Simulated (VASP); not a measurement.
A run of VASP 6.6.1 is set up as follows.

Contents of INCAR:

```
  PREC = Accurate
  ENCUT = 400
  EDIFF = 1E-6
  ISMEAR = 0
  SIGMA = 0.04
  LREAL = False
  LASPH = True
  NELM = 120
  ALGO = Normal
  ISIF = 2
  LWAVE = False
  LCHARG = False
  LDIPOL = True
  IDIPOL = 3
  DIPOL = 0.5 0.5 0.627
  GGA = PS
  IVDW = 13
  NBANDS = 18
  GGA_COMPAT = False
  NELMDL = -8
```

File KPOINTS:

```
regular mesh
0
Gamma
  12 12 1
```

Contents of POSCAR:

```
TaS2
1.0
    3.2678453115      0.0000000000      0.0000000000
   -1.6339226558      2.8300370554      0.0000000000
    0.0000000000      0.0000000000     24.6800000000
S Ta
2 1
Direct
    0.3333333333      0.6666666667      0.5632343893
    0.3333333333      0.6666666667      0.6901246353
    0.6666666667      0.3333333333      0.6266393002
```

Potentials or basis: VASP PAW PBE potentials, release 64 (S, Ta_pv).

The run is started by

```sh
$ cat potpaw_PBE.64/S/POTCAR potpaw_PBE.64/Ta_pv/POTCAR > POTCAR
$ mpirun -np 1 vasp_std > vasp.out
```

Problem. What does it give for the largest force?

Solution. 0.024 eV/Å.

Problem. Predict the dispersion energy per atom.

Solution. -0.125 eV.

Forces on the atoms (eV/Å):
```
S    0.000  0.000 -0.017
S    0.000  0.000 -0.007
Ta   0.000  0.000  0.024
```

Caveat: the PAW data sets were made with another functional, which shifts forces and pressure a little.

Cost: the PBEsol+D4 single point behind this (3 atoms in its input) took 4 min on one MPI rank of AMD EPYC 7R13. The host was shared with other jobs.
